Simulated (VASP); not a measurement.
# Si2W (I4/mmm) in VASP: notebook

Si2W is run at these levels: r2SCAN; tasks: single point, relaxation of shape and atoms at fixed volume.

Everything below comes from runs of VASP 6.6.1. Logs are shortened: lines on timing, memory, paths and dates and some standing lists are left out, and cuts for length are marked.

## (1) The cell of the first run

Symmetry: I4/mmm, No. 139, tetragonal system. The conventional cell has a = 3.164 Å, b = 3.164 Å, c = 7.717 Å, α = 90.00°, β = 90.00°, γ = 90.00°. Within 3.4 Å of Si (site symmetry 4mm) lie 9 Si at 2.56 to 3.16 Å and 5 W at 2.58 Å. W (site symmetry 4/mmm) has 10 Si at 2.58 Å and 4 W at 3.16 Å within 3.4 Å.

## (2) Single point, r2SCAN (12.88 Å³/atom)

File POSCAR:

```
Si2W
1.0
   -1.5822214334      1.5822214334      3.8583067761
    1.5822214334     -1.5822214334      3.8583067761
    1.5822214334      1.5822214334     -3.8583067761
Si W
2 1
Direct
    0.3342245626      0.3342245626      0.0000000000
    0.6657754374      0.6657754374      0.0000000000
    0.0000000000      0.0000000000      0.0000000000
```

File INCAR.step1:

```
PREC = Accurate
ENCUT = 520
ISMEAR = 0
SIGMA = 0.05
LREAL = F
LASPH = T
NELM = 80
NBANDS = 18
GGA = PE
ALGO = Normal
EDIFF = 1E-4
LWAVE = T
LCHARG = F
```

File INCAR.step2:

```
PREC = Accurate
ENCUT = 520
EDIFF = 1E-6
ISMEAR = 0
SIGMA = 0.05
LREAL = F
LASPH = T
NELM = 80
ALGO = Normal
ISIF = 2
LWAVE = F
LCHARG = F
METAGGA = R2SCAN
LMIXTAU = T
NBANDS = 18
ISTART = 1
```

File KPOINTS:

```
Automatic mesh
0
Gamma
  14 14 14
```

Potentials or basis: VASP PAW PBE potentials, release 64 (Si, W_sv).

Launch:

```
$ cat potpaw_PBE.64/Si/POTCAR potpaw_PBE.64/W_sv/POTCAR > POTCAR
$ cp INCAR.step1 INCAR
$ mpirun -np 1 vasp_std > vasp.out
$ cp INCAR.step2 INCAR
$ mpirun -np 1 vasp_std > vasp.out
```

OUTCAR:

```text
PREC = Accurate
   ENCUT = 520
   EDIFF = 1E-6
   ISMEAR = 0
   LREAL = F
   LASPH = T
   NELM = 80
   ISIF = 2
   METAGGA = R2SCAN
   ISTART = 1

 ion  position               nearest neighbor table
   1  0.334  0.334  0.000-   2 2.56   3 2.58   3 2.58   3 2.58   3 2.58   3 2.58   2 2.59   2 2.59
                             2 2.59   2 2.59
   2  0.666  0.666  0.000-   1 2.56   3 2.58   3 2.58   3 2.58   3 2.58   3 2.58   1 2.59   1 2.59
                             1 2.59   1 2.59
   3  0.000  0.000  0.000-   2 2.58   1 2.58   2 2.58   1 2.58   2 2.58   1 2.58   1 2.58   2 2.58
                             1 2.58   2 2.58

  LATTYP: Found a body centered tetragonal cell.
 ALAT       =     3.1644428668
 C/A-ratio  =     2.4385378018

  Lattice vectors:

 A1 = (  -1.5822214334,   1.5822214334,   3.8583067761)
 A2 = (   1.5822214334,  -1.5822214334,   3.8583067761)
 A3 = (   1.5822214334,   1.5822214334,  -3.8583067761)

Analysis of symmetry for initial positions (statically):
=====================================================================
 Subroutine PRICEL returns:
 Original cell was already a primitive cell.

 Routine SETGRP: Setting up the symmetry group for a
 body centered tetragonal supercell.

 Subroutine GETGRP returns: Found 16 space group operations
 (whereof 16 operations were pure point group operations)
 out of a pool of 16 trial point group operations.

The static configuration has the point symmetry D_4h.

Analysis of symmetry for dynamics (positions and initial velocities):
=====================================================================
 Subroutine PRICEL returns:
 Original cell was already a primitive cell.

 Routine SETGRP: Setting up the symmetry group for a
 body centered tetragonal supercell.

 Subroutine GETGRP returns: Found 16 space group operations
 (whereof 16 operations were pure point group operations)
 out of a pool of 16 trial point group operations.

The dynamic configuration has the point symmetry D_4h.

 Subroutine INISYM returns: Found 16 space group operations
 (whereof 16 operations are pure point group operations),
 and found     1 'primitive' translations

----------------------------------------------------------------------------------------

[... 90 lines left out ...]
   LSORBIT =      F    spin-orbit coupling
   LASPH  =      T    aspherical Exc in radial PAW
   ENCUT  =  520.0 eV  38.22 Ry    6.18 a.u.   8.29  8.29  8.29*2*pi/ulx,y,z
   NELM   =     80;   NELMIN=  2; NELMDL=  0     # of ELM steps
   EDIFF  = 0.1E-05   stopping-criterion for ELM
   LREAL  =      F    real-space projection
   EDIFFG = 0.1E-04   stopping-criterion for IOM
   NSW    =      0    number of steps for IOM
   IBRION =     -1    ionic relax: 0-MD 1-quasi-New 2-CG
   NFREE  =      0    steps in history (QN), initial steepest desc. (CG)
   ISIF   =      2    stress and relaxation
   ISYM   =      2    0-nonsym 1-usesym 2-fastsym
   POTIM  = 0.5000    time-step for ionic-motion
   TEBEG  =    0.0;   TEEND  =   0.0 temperature during run
   PSTRESS=    0.0 pullay stress
   NELECT =      22.0000    total number of electrons
   NUPDOWN=      -1.0000    fix difference up-down
   EMIN   =  10.00;   EMAX   =-10.00  energy-range for DOS
   EFERMI =   0.00;   METHOD = LEGACY
   ISMEAR =     0;   SIGMA  =   0.05  broadening in eV -4-tet -1-fermi 0-gaus
   EFERMI_NEDOS =   21; number of points for ismear=-14 and -15
   IALGO  =     38    algorithm
   IMIX   =      4    mixing-type and parameters
     AMIX     =   0.40;   BMIX     =  1.00
     AMIX_MAG =   1.60;   BMIX_MAG =  1.00
  volume/ion in A,a.u.               =      12.88        86.91
  Fermi-wavevector in a.u.,A,eV,Ry     =   1.356913  2.564194 25.051218  1.841213
  Thomas-Fermi vector in A             =   2.483876
   LORBIT       =      0    0 simple, 1 ext, 2 COOP (PROOUT), +10 PAW based schemes
   METAGGA = R2SCAN    functional components
   LHFCALC =     F    Hartree Fock is set to
   AEXX    =    0.0000 exact exchange contribution
   IVDW    =     0    specifies the selected vdW correction
   LEPSILON=     F    determine dielectric tensor
   LRPA    =     F    only Hartree local field effects (RPA)
 non-spin polarized calculation
 Gauss-broadening in eV      SIGMA  =   0.05
  energy-cutoff  :      520.00
  volume of cell :       38.64
 maximum number of plane-waves:      1057
 NGX is ok and might be reduce to    36

 number of electron      22.0000001 magnetization

 Free energy of the ion-electron system (eV)
  ---------------------------------------------------
  ext. energy  EPLUGINS =         0.00000000
  ---------------------------------------------------
  free energy    TOTEN  =       -69.76236018 eV

  energy without entropy =      -69.76221121  energy(sigma->0) =      -69.76228569

 E-fermi :  12.6044     XC(G=0): -13.7477

 val. band max:       12.5451708432   @ k =  -0.3571  -0.4286   0.3571
 cond. band min:      12.6098503034   @ k =  -0.4286  -0.4286   0.2857
 fundamental gap:      0.0646794601
 Fermi energy:        12.6043815943

 k-point     1 :       0.0000    0.0000    0.0000
  band No.  band energies     occupation
      1     -63.0560      2.00000
      2     -26.7397      2.00000
      3     -26.6766      2.00000
      4     -26.6766      2.00000
      5      -2.6721      2.00000
      6       5.0443      2.00000
[... 481 lines left out ...]
      5      -0.4514      2.00000
      6       4.2380      2.00000
[... 10 lines left out ...]
     17      20.1139      0.00000
     18      21.6842      0.00000

 [... further k-points ...]

------------------------ aborting loop because EDIFF is reached ----------------------------------------

  FORCE on cell =-STRESS in cart. coord.  units (eV):
  Direction    XX          YY          ZZ          XY          YZ          ZX
  --------------------------------------------------------------------------------------
  -------------------------------------------------------------------------------------
  Total        2.6113096      2.6113096      2.5227880      0.0000000     -0.0000000      0.0000000
  in kB      108.2873353    108.2873353    104.6164723      0.0000000     -0.0000000      0.0000000
  external PRESSURE =     107.0637143 kB  Pullay stress =       0.0000000 kB

 VOLUME and BASIS-vectors are now :
 -----------------------------------------------------------------------------
  energy-cutoff  :      520.00
  volume of cell :       38.64
      direct lattice vectors                 reciprocal lattice vectors
    -1.582221433  1.582221433  3.858306776     0.000000000  0.316011394  0.129590525
     1.582221433 -1.582221433  3.858306776     0.316011394  0.000000000  0.129590525
     1.582221433  1.582221433 -3.858306776     0.316011394  0.316011394  0.000000000

 POSITION                                       TOTAL-FORCE (eV/Angst)
 -----------------------------------------------------------------------------------
      0.00000      0.00000      2.57908        -0.000000     -0.000000     -0.014539
      0.00000      0.00000      5.13753         0.000000      0.000000      0.014539
      0.00000      0.00000      0.00000         0.000000      0.000000      0.000000
 -----------------------------------------------------------------------------------
    total drift:                                0.000000     -0.000000      0.000000

  FREE ENERGIE OF THE ION-ELECTRON SYSTEM (eV)
  ---------------------------------------------------
  free  energy   TOTEN  =       -69.7623601828 eV

  energy  without entropy=      -69.7622112059  energy(sigma->0) =      -69.76228569
```

OUTCAR.step1:

```text
PREC = Accurate
   ENCUT = 520
   ISMEAR = 0
   LREAL = F
[... 734 lines left out ...]
      0.00000      0.00000      2.57908        -0.000000     -0.000000     -0.093680
      0.00000      0.00000      5.13753         0.000000      0.000000      0.093680
      0.00000      0.00000      0.00000         0.000000      0.000000      0.000000
 -----------------------------------------------------------------------------------
    total drift:                                0.000000     -0.000000      0.000000

  FREE ENERGIE OF THE ION-ELECTRON SYSTEM (eV)
  ---------------------------------------------------
  free  energy   TOTEN  =       -24.7071906979 eV

  energy  without entropy=      -24.7068366761  energy(sigma->0) =      -24.70701369
```

It took 9.1 min on 1 thread of Intel Xeon Platinum 8488C (Sapphire Rapids), shared host; peak memory 0.32 GiB.

Results:

```yaml
Free_energy: -69.7624 eV
Pressure: 10.7 GPa
Largest_force: 0.015 eV/Å
Band_gap_on_the_k_mesh: zero (bands 11 and 12 overlap by 1.40 eV)
```

Forces in eV/Å, atoms in the order of the input:
```
Si   0.000  0.000 -0.015
Si   0.000  0.000  0.015
W    0.000  0.000  0.000
```

Caveat: the cell stands under pressure; the PAW data sets were made with another functional, which shifts forces and pressure a little; spin-orbit coupling is left out, which moves the levels of the heavy elements.

## (3) Single point, r2SCAN (13.15 Å³/atom)

This run uses another cell than the first one, of 13.15 Å³/atom.

File POSCAR:

```
Si2W
1.0
   -1.5940298158      1.5940298158      3.8805496467
    1.5940298158     -1.5940298158      3.8805496467
    1.5940298158      1.5940298158     -3.8805496467
Si W
2 1
Direct
    0.3345618663      0.3345618663      0.0000000000
    0.6654381337      0.6654381337      0.0000000000
    0.0000000000      0.0000000000      0.0000000000
```

File INCAR.step1:

```
ALGO = Normal
EDIFF = 1E-4
ENCUT = 520
GGA = PE
ISMEAR = 0
LASPH = T
LCHARG = F
LREAL = F
LWAVE = T
NBANDS = 18
NELM = 60
PREC = Accurate
SIGMA = 0.05
```

File INCAR.step2:

```
ALGO = Normal
EDIFF = 1E-6
ENCUT = 520
ISIF = 2
ISMEAR = 0
ISTART = 1
LASPH = T
LCHARG = F
LMIXTAU = T
LREAL = F
LWAVE = F
METAGGA = R2SCAN
NBANDS = 18
NELM = 60
PREC = Accurate
SIGMA = 0.05
```

File KPOINTS:

```
k-points
0
Gamma
  14 14 14
```

Potentials or basis: VASP PAW PBE potentials, release 64 (Si, W_sv).

Launch:

```
$ cat potpaw_PBE.64/Si/POTCAR potpaw_PBE.64/W_sv/POTCAR > POTCAR
$ cp INCAR.step1 INCAR
$ mpirun -np 1 vasp_std > vasp.out
$ cp INCAR.step2 INCAR
$ mpirun -np 1 vasp_std > vasp.out
```

Wall time 9.7 min (1 thread of Intel Xeon Platinum 8488C (Sapphire Rapids), shared host); peak memory 0.33 GiB.

Results (log left out):

```
Free energy            : -69.8023 eV
Pressure               : 5.2 GPa
Largest force          : 0.015 eV/Å
Band gap on the k mesh : zero (bands 11 and 12 overlap by 1.34 eV)
```

Forces in eV/Å, atoms in the order of the input:
```
Si   0.000  0.000 -0.015
Si   0.000  0.000  0.015
W    0.000  0.000  0.000
```

Stress tensor (GPa, compression positive):
```
5.33 0.00 0.00
0.00 5.33 0.00
0.00 0.00 4.97
```

Levels at points of the mesh, in eV from the Fermi level:
```
           k point  band 8  band 9  band 10  band 11  band 12  band 13  band 14  band 15
(0.00, 0.00, 0.00)   -3.53   -3.13    -3.13     0.61     3.04     3.16     3.26     3.26
(0.50, 0.00, 0.00)   -5.31   -3.08    -2.98    -0.54     2.95     3.08     4.23     4.98
(0.50, 0.50, 0.00)   -5.71   -5.44    -3.58    -2.01     3.11     3.38     3.52     4.22
(0.50, 0.50, 0.50)   -2.77   -0.98    -0.98    -0.57    -0.57     0.81     4.96     5.82
```

Caveat: the cell stands under pressure; the PAW data sets were made with another functional, which shifts forces and pressure a little; spin-orbit coupling is left out, which moves the levels of the heavy elements.

## (4) Single point, r2SCAN

This run uses another cell than the first one, of 13.42 Å³/atom.

File POSCAR:

```
Si2W
1.0
   -1.6057705977      1.6057705977      3.9020519423
    1.6057705977     -1.6057705977      3.9020519423
    1.6057705977      1.6057705977     -3.9020519423
Si W
2 1
Direct
    0.3348428241      0.3348428241      0.0000000000
    0.6651571759      0.6651571759      0.0000000000
    0.0000000000      0.0000000000      0.0000000000
```

File INCAR.step1:

```
ALGO = Normal ; EDIFF = 1E-4
ENCUT = 520 ; GGA = PE
ISMEAR = 0 ; LASPH = True
LCHARG = False ; LREAL = False
LWAVE = True ; NBANDS = 18
NELM = 80 ; PREC = Accurate
SIGMA = 0.05
```

File INCAR.step2:

```
ALGO = Normal ; EDIFF = 1E-6
ENCUT = 520 ; ISIF = 2
ISMEAR = 0 ; ISTART = 1
LASPH = True ; LCHARG = True
LELF = True ; LMIXTAU = True
LREAL = False ; LVHAR = True
LWAVE = False ; METAGGA = R2SCAN
NBANDS = 18 ; NELM = 80
PREC = Accurate ; SIGMA = 0.05
```

KPOINTS is that of step 3.

Potentials or basis: VASP PAW PBE potentials, release 64 (Si, W_sv).

Launch:

```
$ cat potpaw_PBE.64/Si/POTCAR potpaw_PBE.64/W_sv/POTCAR > POTCAR
$ cp INCAR.step1 INCAR
$ mpirun -np 1 vasp_std > vasp.out
$ cp INCAR.step2 INCAR
$ mpirun -np 1 vasp_std > vasp.out
```

OUTCAR:

```text
EDIFF = 1E-6
   ENCUT = 520
   ISIF = 2
   ISMEAR = 0
   ISTART = 1
   LASPH = True
   LREAL = False
   METAGGA = R2SCAN
   NELM = 80
   PREC = Accurate

 ion  position               nearest neighbor table
   1  0.335  0.335  0.000-   2 2.58   3 2.61   3 2.61   3 2.61   3 2.61   3 2.61   2 2.63   2 2.63
                             2 2.63   2 2.63
   2  0.665  0.665  0.000-   1 2.58   3 2.61   3 2.61   3 2.61   3 2.61   3 2.61   1 2.63   1 2.63
                             1 2.63   1 2.63
   3  0.000  0.000  0.000-   2 2.61   2 2.61   1 2.61   1 2.61   2 2.61   2 2.61   1 2.61   1 2.61
                             1 2.61   2 2.61

  LATTYP: Found a body centered tetragonal cell.
 ALAT       =     3.2115411954
 C/A-ratio  =     2.4300183027

  Lattice vectors:

 A1 = (  -1.6057705977,   1.6057705977,   3.9020519423)
 A2 = (   1.6057705977,  -1.6057705977,   3.9020519423)
 A3 = (   1.6057705977,   1.6057705977,  -3.9020519423)

Analysis of symmetry for initial positions (statically):
=====================================================================
 Subroutine PRICEL returns:
 Original cell was already a primitive cell.

 Routine SETGRP: Setting up the symmetry group for a
 body centered tetragonal supercell.

 Subroutine GETGRP returns: Found 16 space group operations
 (whereof 16 operations were pure point group operations)
 out of a pool of 16 trial point group operations.

The static configuration has the point symmetry D_4h.

Analysis of symmetry for dynamics (positions and initial velocities):
=====================================================================
 Subroutine PRICEL returns:
 Original cell was already a primitive cell.

 Routine SETGRP: Setting up the symmetry group for a
 body centered tetragonal supercell.

[... 122 lines left out ...]
   EFERMI_NEDOS =   21; number of points for ismear=-14 and -15
   IALGO  =     38    algorithm
   IMIX   =      4    mixing-type and parameters
     AMIX     =   0.40;   BMIX     =  1.00
     AMIX_MAG =   1.60;   BMIX_MAG =  1.00
  volume/ion in A,a.u.               =      13.42        90.53
  Fermi-wavevector in a.u.,A,eV,Ry     =   1.338574  2.529538 24.378651  1.791780
  Thomas-Fermi vector in A             =   2.467034
   LORBIT       =      0    0 simple, 1 ext, 2 COOP (PROOUT), +10 PAW based schemes
   METAGGA = R2SCAN    functional components
   LHFCALC =     F    Hartree Fock is set to
   AEXX    =    0.0000 exact exchange contribution
   IVDW    =     0    specifies the selected vdW correction
   LEPSILON=     F    determine dielectric tensor
   LRPA    =     F    only Hartree local field effects (RPA)
 non-spin polarized calculation
 Gauss-broadening in eV      SIGMA  =   0.05
  energy-cutoff  :      520.00
  volume of cell :       40.25
 maximum number of plane-waves:      1106
 NGX is ok and might be reduce to    36

 number of electron      21.9999999 magnetization

 Free energy of the ion-electron system (eV)
  ---------------------------------------------------
  ext. energy  EPLUGINS =         0.00000000
  ---------------------------------------------------
  free energy    TOTEN  =       -69.81604634 eV

  energy without entropy =      -69.81591475  energy(sigma->0) =      -69.81598054

 E-fermi :  12.0064     XC(G=0): -13.5280

 val. band max:       11.9163073515   @ k =  -0.3571  -0.4286   0.3571
 cond. band min:      12.0210623935   @ k =  -0.4286  -0.4286   0.2857
 fundamental gap:      0.1047550420
 Fermi energy:        12.0064490463

 k-point     1 :       0.0000    0.0000    0.0000
  band No.  band energies     occupation
      1     -63.7528      2.00000
      2     -27.3850      2.00000
      3     -27.3567      2.00000
      4     -27.3567      2.00000
      5      -2.9037      2.00000
      6       4.7240      2.00000
[... 481 lines left out ...]
      5      -0.7573      2.00000
      6       3.8149      2.00000
[... 10 lines left out ...]
     17      19.3038      0.00000
     18      20.7899      0.00000

 [... further k-points ...]

------------------------ aborting loop because EDIFF is reached ----------------------------------------

  FORCE on cell =-STRESS in cart. coord.  units (eV):
  Direction    XX          YY          ZZ          XY          YZ          ZX
  --------------------------------------------------------------------------------------
  -------------------------------------------------------------------------------------
  Total        0.0873940      0.0873940      0.0241731      0.0000000      0.0000000      0.0000000
  in kB        3.4791432      3.4791432      0.9623264      0.0000000      0.0000000      0.0000000
  external PRESSURE =       2.6402043 kB  Pullay stress =       0.0000000 kB

 VOLUME and BASIS-vectors are now :
 -----------------------------------------------------------------------------
  energy-cutoff  :      520.00
  volume of cell :       40.25
      direct lattice vectors                 reciprocal lattice vectors
    -1.605770598  1.605770598  3.902051942     0.000000000  0.311376980  0.128137710
     1.605770598 -1.605770598  3.902051942     0.311376980  0.000000000  0.128137710
     1.605770598  1.605770598 -3.902051942     0.311376980  0.311376980  0.000000000

 POSITION                                       TOTAL-FORCE (eV/Angst)
 -----------------------------------------------------------------------------------
      0.00000      0.00000      2.61315        -0.000000     -0.000000     -0.005675
      0.00000      0.00000      5.19096         0.000000      0.000000      0.005675
      0.00000      0.00000      0.00000         0.000000      0.000000     -0.000000
 -----------------------------------------------------------------------------------
    total drift:                                0.000000     -0.000000      0.000000

  FREE ENERGIE OF THE ION-ELECTRON SYSTEM (eV)
  ---------------------------------------------------
  free  energy   TOTEN  =       -69.8160463380 eV

  energy  without entropy=      -69.8159147465  energy(sigma->0) =      -69.81598054
```

It took 9.8 min on 1 thread of Intel Xeon Platinum 8488C (Sapphire Rapids), shared host; peak memory 0.33 GiB.

What came out:

```
Free energy            : -69.8160 eV
Pressure               : 0.3 GPa
Largest force          : 0.006 eV/Å
Band gap on the k mesh : zero (bands 11 and 12 overlap by 1.29 eV)
```

Forces on the atoms (eV/Å):
```
Si   0.000  0.000 -0.006
Si   0.000  0.000  0.006
W    0.000  0.000  0.000
```

Caveat: the PAW data sets were made with another functional, which shifts forces and pressure a little; spin-orbit coupling is left out, which moves the levels of the heavy elements.

(Continued in part 2 of 2.)

The gap in the log of VASP goes by the Fermi energy; the results here count the filled bands.